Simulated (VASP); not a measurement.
# TiAl14N16 (a cell with a defect) in VASP: single point with PBE0

Aim: the single point of TiAl14N16 (a cell with a defect) with PBE0.

Everything below comes from runs of VASP 6.6.1. Logs are shortened: lines on timing, memory, paths and dates and some standing lists are left out, and cuts for length are marked.

### 1 The cell of the first run

The cell holds a defect, 31 atoms: a = 6.260 Å, b = 6.260 Å, c = 10.035 Å, α = 90.00°, β = 90.00°, γ = 120.00°.

### 2 Single point, PBE0

POSCAR reads:

```
TiAl14N16
1.0
    6.2595139100      0.0000000600      0.0000000000
   -3.1297570100      5.4208980300      0.0000000000
    0.0000000000      0.0000000000     10.0348065900
Ti N Al
1 16 14
Direct
    0.3056509000      0.3027599000      0.3342579100
    0.3615042500      0.1321424400      0.4643028700
    0.1360794100      0.3511666100      0.1755745800
    0.3306302700      0.1617615000      0.9448054600
    0.1628600300      0.3264453700      0.7565194700
    0.3554233300      0.6295854900      0.4103194700
    0.1430689800      0.8307635900      0.1910109600
    0.3334367400      0.6826853100      0.9506477200
    0.1680209600      0.8181316500      0.6908862500
    0.8289814600      0.1443887400      0.4267150300
    0.6378996700      0.3545412200      0.2107702100
    0.8072165900      0.1683608000      0.9482909900
    0.6709710100      0.3303875900      0.6924461000
    0.8474832900      0.6599249800      0.4513985400
    0.6667226300      0.8484415700      0.1857498800
    0.8245962800      0.6708373700      0.9392641900
    0.6623817300      0.8299357400      0.6883347700
    0.3336791500      0.1593827600      0.7491582200
    0.1552853800      0.3336055200      0.9780990300
    0.3256723200      0.6898859300      0.2251659800
    0.1803104000      0.8006110600      0.4961499700
    0.3331745500      0.6626181800      0.7591715700
    0.1582369700      0.8414431900      1.0062257900
    0.8111321100      0.1792009800      0.2439019000
    0.6941253000      0.3208225300      0.5017308500
    0.8270043200      0.1630182600      0.7572195100
    0.6474131000      0.3374340800      1.0120038700
    0.8325113800      0.6850250100      0.2521445500
    0.6781043200      0.8272346300      0.4934735500
    0.8327849300      0.6623371500      0.7459595500
    0.6629315300      0.8418791700      0.9998597400
```

INCAR.step1 reads:

```
PREC     = Accurate       # precision mode
ENCUT    = 520            # plane-wave cutoff, eV
EDIFF    = 1E-5           # SCF threshold, eV
ISMEAR   = -1             # smearing method
SIGMA    = 0.01           # smearing width, eV
LREAL    = Auto         
LASPH    = True           # aspherical terms in the spheres
NELM     = 120            # most SCF steps
ALGO     = Normal         # electronic algorithm
ISIF     = 2              # what is computed and relaxed
LWAVE    = True           # write WAVECAR
NBANDS   = 88             # bands
GGA      = PE             # functional
NELECT   = 136.0        
GGA_COMPAT= False
```

INCAR.step2 reads:

```
PREC     = Accurate       # precision mode
ENCUT    = 520            # plane-wave cutoff, eV
EDIFF    = 1E-6           # SCF threshold, eV
ISMEAR   = -1             # smearing method
SIGMA    = 0.01           # smearing width, eV
LREAL    = Auto         
LASPH    = True           # aspherical terms in the spheres
NELM     = 120            # most SCF steps
ALGO     = Normal         # electronic algorithm
ISIF     = 2              # what is computed and relaxed
LWAVE    = False          # write WAVECAR
LCHARG   = True           # write CHGCAR
GGA      = PE             # functional
LHFCALC  = True           # exact exchange
AEXX     = 0.25           # exact-exchange fraction
PRECFOCK = Fast         
LELF     = True           # ELF
LVHAR    = True         
NBANDS   = 88             # bands
ISTART   = 1            
NELECT   = 136.0        
GGA_COMPAT= False
```

KPOINTS reads:

```
Automatic mesh
0
Gamma
  1 1 1
```

Potentials or basis: VASP PAW PBE potentials, release 64 (Ti_sv, N, Al).

Command:

```
> cat potpaw_PBE.64/Ti_sv/POTCAR potpaw_PBE.64/N/POTCAR potpaw_PBE.64/Al/POTCAR > POTCAR
> cp INCAR.step1 INCAR
> mpirun -np 1 vasp_gam > vasp.out
> cp INCAR.step2 INCAR
> mpirun -np 1 vasp_gam > vasp.out
```

OUTCAR:

```text
PREC = Accurate
   ENCUT = 520
   EDIFF = 1E-6
   ISMEAR = -1
   LREAL = Auto
   LASPH = True
   NELM = 120
   ISIF = 2
   GGA = PE
   LHFCALC = True
   AEXX = 0.25
   PRECFOCK = Fast
   ISTART = 1
   NELECT = 136.0

 ion  position               nearest neighbor table
   1  0.306  0.303  0.334-   2 1.83   3 2.02   6 2.06  11 2.30  20 2.60  25 2.91  24 2.93  28 3.06

   2  0.362  0.132  0.464-   1 1.83  21 1.83  25 1.85
   3  0.136  0.351  0.176-  24 1.89  20 1.91  19 1.99   1 2.02
   4  0.331  0.162  0.945-  23 1.84  27 1.85  19 1.91  18 1.96
   5  0.163  0.326  0.757-  26 1.82  22 1.82  18 1.83  19 2.22
   6  0.355  0.630  0.410-  20 1.92  29 1.95   1 2.06  21 2.06
   7  0.143  0.831  0.191-  20 1.79  28 1.79  23 1.86
   8  0.333  0.683  0.951-  31 1.85  23 1.90  19 1.91  22 1.93
   9  0.168  0.818  0.691-  22 1.87  30 1.90  18 1.94  21 1.96
  10  0.829  0.144  0.427-  29 1.85  25 1.85  24 1.86
  11  0.638  0.355  0.211-  28 1.85  24 1.92  27 2.00   1 2.30
  12  0.807  0.168  0.948-  31 1.85  27 1.89  19 1.91  26 1.92
  13  0.671  0.330  0.692-  26 1.87  30 1.88  18 1.91  25 1.92
  14  0.847  0.660  0.451-  21 1.87  29 1.87  25 1.91  28 2.01
  15  0.667  0.848  0.186-  31 1.87  24 1.89  20 1.89  28 1.90
  16  0.825  0.671  0.939-  31 1.90  23 1.93  30 1.94  27 1.95
  17  0.662  0.830  0.688-  22 1.92  30 1.92  26 1.93  29 1.96
  18  0.334  0.159  0.749-   5 1.83  13 1.91   9 1.94   4 1.96  19 2.99  26 3.08  23 3.10  22 3.11
                            30 3.12  30 3.14  27 3.14  22 3.15  25 3.16  26 3.18  21 3.20
  19  0.155  0.334  0.978-  12 1.91   4 1.91   8 1.91   3 1.99   5 2.22  22 2.83  26 2.84  18 2.99
                            27 3.09  31 3.09  23 3.10  20 3.14  23 3.18  31 3.19  27 3.21  24 3.26
  20  0.326  0.690  0.225-   7 1.79  15 1.89   3 1.91   6 1.92   1 2.60  23 2.80  31 2.91  21 3.06
                            24 3.06  28 3.08  19 3.14  28 3.20  24 3.21  29 3.31
  21  0.180  0.801  0.496-   2 1.83  14 1.87   9 1.96   6 2.06  25 3.02  29 3.04  20 3.06  22 3.07
                            28 3.11  30 3.14  18 3.20  29 3.23  25 3.24
  22  0.333  0.663  0.759-   5 1.82   9 1.87  17 1.92   8 1.93  19 2.83  31 3.01  21 3.07  18 3.11
                            26 3.11  30 3.13  30 3.13  23 3.13  26 3.15  18 3.15  29 3.26
  23  0.158  0.841  0.006-   4 1.84   7 1.86   8 1.90  16 1.93  20 2.80  28 3.03  27 3.08  31 3.10
                            19 3.10  18 3.10  22 3.13  30 3.15  31 3.16  27 3.18  19 3.18
  24  0.811  0.179  0.244-  10 1.86  15 1.89   3 1.89  11 1.92  27 2.91   1 2.93  25 2.94  20 3.06
                            31 3.06  28 3.10  29 3.16  28 3.16  20 3.21  19 3.26
  25  0.694  0.321  0.502-   2 1.85  10 1.85  14 1.91  13 1.92   1 2.91  24 2.94  26 3.01  21 3.02
                            29 3.04  30 3.08  18 3.16  28 3.20  29 3.22  21 3.24
  26  0.827  0.163  0.757-   5 1.82  13 1.87  12 1.92  17 1.93  19 2.84  31 2.99  25 3.01  18 3.08
                            30 3.11  22 3.11  22 3.15  30 3.15  18 3.18  27 3.20  29 3.21
  27  0.647  0.337  0.012-   4 1.85  12 1.89  16 1.95  11 2.00  24 2.91  28 3.06  23 3.08  19 3.09
                            31 3.11  18 3.14  31 3.15  23 3.18  26 3.20  30 3.20  19 3.21
  28  0.833  0.685  0.252-   7 1.79  11 1.85  15 1.90  14 2.01  29 2.91  23 3.03  27 3.06   1 3.06
                            20 3.08  31 3.09  24 3.10  21 3.11  24 3.16  20 3.20  25 3.20
  29  0.678  0.827  0.493-  10 1.85  14 1.87   6 1.95  17 1.96  28 2.91  21 3.04  25 3.04  30 3.07
                            24 3.16  26 3.21  25 3.22  21 3.23  22 3.26  20 3.31
  30  0.833  0.662  0.746-  13 1.88   9 1.90  17 1.92  16 1.94  29 3.07  25 3.08  26 3.11  18 3.12
                            22 3.13  22 3.13  18 3.14  21 3.14  23 3.15  26 3.15  31 3.17  27 3.20
  31  0.663  0.842  1.000-  12 1.85   8 1.85  15 1.87  16 1.90  20 2.91  26 2.99  22 3.01  24 3.06
                            19 3.09  28 3.09  23 3.10  27 3.11  27 3.15  23 3.16  30 3.17  19 3.19

  LATTYP: Found a hexagonal cell.
 ALAT       =     6.2595139100
 C/A-ratio  =     1.6031287308

  Lattice vectors:

 A1 = (   6.2595139100,   0.0000000600,   0.0000000000)
 A2 = (  -3.1297570100,   5.4208980300,   0.0000000000)
 A3 = (   0.0000000000,   0.0000000000,  10.0348065900)

Analysis of symmetry for initial positions (statically):
=====================================================================
 Subroutine PRICEL returns:
 Original cell was already a primitive cell.

 Routine SETGRP: Setting up the symmetry group for a
 hexagonal supercell.

 Subroutine GETGRP returns: Found  1 space group operations
 (whereof  1 operations were pure point group operations)
 out of a pool of 24 trial point group operations.

The static configuration has the point symmetry C_1 .
[... 116 lines left out ...]
     0.184471279  0.184471279  0.099653141

  Shift w.r.t. Gamma in fractional coordinates (k-lattice)
     0.000000000  0.000000000  0.000000000

 Subroutine IBZKPT returns following result:
 ===========================================

 Found      1 irreducible k-points:

 Following reciprocal coordinates:
            Coordinates               Weight
  0.000000  0.000000  0.000000      1.000000
   k-points           NKPTS =      1   k-points in BZ     NKDIM =      1   number of bands    NBANDS=     88
   number of dos      NEDOS =    301   number of ions     NIONS =     31
   total plane-waves  NPLWV = 184320
   dimension x,y,z NGX =    48 NGY =   48 NGZ =   80
   dimension x,y,z NGXF=    96 NGYF=   96 NGZF=  160
   ions per type =               1  16  14
   NGX,Y,Z   is equivalent  to a cutoff of  12.75, 12.75, 13.25 a.u.
   NGXF,Y,Z  is equivalent  to a cutoff of  25.50, 25.50, 26.51 a.u.
 SYSTEM =  unknown system
   PREC   = accura    normal or accurate (medium, high low for compatibility)
   ISTART =      1    job   : 0-new  1-cont  2-samecut
   ICHARG =      0    charge: 1-file 2-atom 10-const
   ISPIN  =      1    spin polarized calculation?
   LNONCOLLINEAR =      F non collinear calculations
   LSORBIT =      F    spin-orbit coupling
   LASPH  =      T    aspherical Exc in radial PAW
   ENCUT  =  520.0 eV  38.22 Ry    6.18 a.u.  11.64 11.64 18.66*2*pi/ulx,y,z
   NELM   =    120;   NELMIN=  2; NELMDL=  0     # of ELM steps
   EDIFF  = 0.1E-05   stopping-criterion for ELM
   LREAL  =      T    real-space projection
   EDIFFG = 0.1E-04   stopping-criterion for IOM
   NSW    =      0    number of steps for IOM
   IBRION =     -1    ionic relax: 0-MD 1-quasi-New 2-CG
   NFREE  =      0    steps in history (QN), initial steepest desc. (CG)
   ISIF   =      2    stress and relaxation
   ISYM   =      3    0-nonsym 1-usesym 2-fastsym
   POTIM  = 0.5000    time-step for ionic-motion
   TEBEG  =    0.0;   TEEND  =   0.0 temperature during run
   PSTRESS=    0.0 pullay stress
   NELECT =     136.0000    total number of electrons
   NUPDOWN=      -1.0000    fix difference up-down
   EMIN   =  10.00;   EMAX   =-10.00  energy-range for DOS
   EFERMI =   0.00;   METHOD = LEGACY
   ISMEAR =    -1;   SIGMA  =   0.01  broadening in eV -4-tet -1-fermi 0-gaus
   EFERMI_NEDOS =   21; number of points for ismear=-14 and -15
   IALGO  =     38    algorithm
   IMIX   =      1    mixing-type and parameters
     AMIX     =   0.40;   BMIX     =  1.00
     AMIX_MAG =   1.60;   BMIX_MAG =  1.00
  volume/ion in A,a.u.               =      10.98        74.12
  Fermi-wavevector in a.u.,A,eV,Ry     =   1.205630  2.278311 19.776675  1.453545
  Thomas-Fermi vector in A             =   2.341321
   LORBIT       =      0    0 simple, 1 ext, 2 COOP (PROOUT), +10 PAW based schemes
   GGA     = PE    functional components
   LHFCALC =     T    Hartree Fock is set to
   PRECFOCK=fast      Normal, Fast or Accurate (Low or Medium for compatibility)
   ENCUT4O =  -1.0   cutoff for four orbital integrals eV
   NKREDX  =     1    reduce k-point grid by
   NKREDY  =     1    reduce k-point grid by
   NKREDZ  =     1    reduce k-point grid by
   AEXX    =    0.2500 exact exchange contribution
   HFSCREEN=    0.0000 screening length (either q_TF or 0.3 A-1)
   HFSCREENC=   0.0000 screening length for correlation (either q_TF or 0.3 A-1)
   ENCUTFOCK=  -1.0 apply spherical cutoff to Coloumb kernel
   IVDW    =     0    specifies the selected vdW correction
   LEPSILON=     F    determine dielectric tensor
   LRPA    =     F    only Hartree local field effects (RPA)
 non-spin polarized calculation
  energy-cutoff  :      520.00
  volume of cell :      340.50
 maximum number of plane-waves:      4582
 NGX is ok and might be reduce to    48
  NGX = 24; NGY = 24; NGZ = 40

 number of electron     136.0000005 magnetization

 Free energy of the ion-electron system (eV)
  ---------------------------------------------------
  ext. energy  EPLUGINS =         0.00000000
  ---------------------------------------------------
  free energy    TOTEN  =      -266.67555618 eV

  energy without entropy =     -266.67555618  energy(sigma->0) =     -266.67555618

 E-fermi :   5.6425     XC(G=0):  -8.4655

 val. band max:        5.1926249929   @ k =   0.0000   0.0000   0.0000
 cond. band min:       9.0185522470   @ k =   0.0000   0.0000   0.0000
 fundamental gap:      3.8259272541
 Fermi energy:         5.6425036715

 k-point     1 :       0.0000    0.0000    0.0000
  band No.  band energies     occupation
      1     -56.0632      2.00000
      2     -30.8607      2.00000
      3     -30.6783      2.00000
      4     -30.5747      2.00000
      5     -12.2916      2.00000
      6     -11.2910      2.00000
[... 72 lines left out ...]
     79      12.1180      0.00000
     80      12.3625      0.00000
 [bands above 80 left out]

------------------------ aborting loop because EDIFF is reached ----------------------------------------

  FORCE on cell =-STRESS in cart. coord.  units (eV):
  Direction    XX          YY          ZZ          XY          YZ          ZX
  --------------------------------------------------------------------------------------
  -------------------------------------------------------------------------------------
  Total       18.6226637     25.1636463     -5.1017342      5.1807190     -7.6382214     12.7347982
  in kB       87.6257053    118.4031614    -24.0053229     24.3769723    -35.9403223     59.9213785
  external PRESSURE =      60.6745146 kB  Pullay stress =       0.0000000 kB

 VOLUME and BASIS-vectors are now :
 -----------------------------------------------------------------------------
  energy-cutoff  :      520.00
  volume of cell :      340.50
      direct lattice vectors                 reciprocal lattice vectors
     6.259513910  0.000000060  0.000000000     0.159756813  0.092235641  0.000000000
    -3.129757010  5.420898030  0.000000000    -0.000000002  0.184471279  0.000000000
     0.000000000  0.000000000 10.034806590     0.000000000  0.000000000  0.099653141

 POSITION                                       TOTAL-FORCE (eV/Angst)
 -----------------------------------------------------------------------------------
      0.96566      1.64123      3.35421         0.018559     -0.182949      0.239759
      1.84927      0.71633      4.65919        -0.127962      0.163236     -0.355082
     -0.24728      1.90364      1.76186         0.045023      0.038440      0.237437
      1.56331      0.87689      9.48094         0.035821     -0.010104      0.004820
     -0.00227      1.76963      7.59153        -0.021459      0.014774     -0.013170
      0.25433      3.41292      4.11748         0.126041      0.000431     -0.153120
[... 23 lines left out ...]
      3.13987      3.59046      7.48556         0.006181     -0.014057      0.026413
      1.51475      4.56374     10.03340        -0.028680      0.004928      0.049362
 -----------------------------------------------------------------------------------
    total drift:                                0.004020     -0.022747      0.000066

  FREE ENERGIE OF THE ION-ELECTRON SYSTEM (eV)
  ---------------------------------------------------
  free  energy   TOTEN  =      -266.6755561780 eV

  energy  without entropy=     -266.6755561780  energy(sigma->0) =     -266.67555618
```

It took 5.6 min on 1 thread of Intel Xeon (Emerald Rapids), shared host; peak memory 0.49 GiB.

Results:

```
Free energy   : -266.6756 eV
Largest force : 0.411 eV/Å
```

Forces in eV/Å, atoms in the order of the input:
```
Ti   0.019 -0.183  0.240
N   -0.128  0.163 -0.355
N    0.045  0.038  0.237
N    0.036 -0.010  0.005
N   -0.021  0.015 -0.013
N    0.126  0.000 -0.153
N    0.040 -0.144 -0.064
N    0.027  0.030 -0.068
N    0.032 -0.026  0.014
N   -0.041 -0.006 -0.081
N    0.037  0.150  0.029
N    0.007 -0.037 -0.003
N    0.044 -0.012  0.011
N   -0.036 -0.024 -0.043
N   -0.038 -0.041 -0.055
N   -0.018  0.001  0.002
N   -0.009 -0.001  0.037
Al  -0.067  0.043  0.082
Al   0.011  0.012  0.005
Al  -0.110  0.045  0.023
Al  -0.101  0.061 -0.004
Al  -0.023 -0.075  0.067
Al   0.013  0.030  0.074
Al  -0.007 -0.014  0.107
Al   0.017 -0.068 -0.033
Al   0.056  0.061  0.064
Al  -0.053 -0.030 -0.044
Al   0.126 -0.030 -0.092
Al   0.039  0.060 -0.065
Al   0.006 -0.014  0.026
Al  -0.029  0.005  0.049
```

Caveat: the k points lie up to 1.16 Å⁻¹ apart, too coarse for converged energies, forces and pressures; the cell carries a net charge on a neutralising background, which shifts energy and pressure; the cell is charged against a uniform background, so pressure and absolute levels hang on convention; the PAW data sets were made with another functional, which shifts forces and pressure a little.
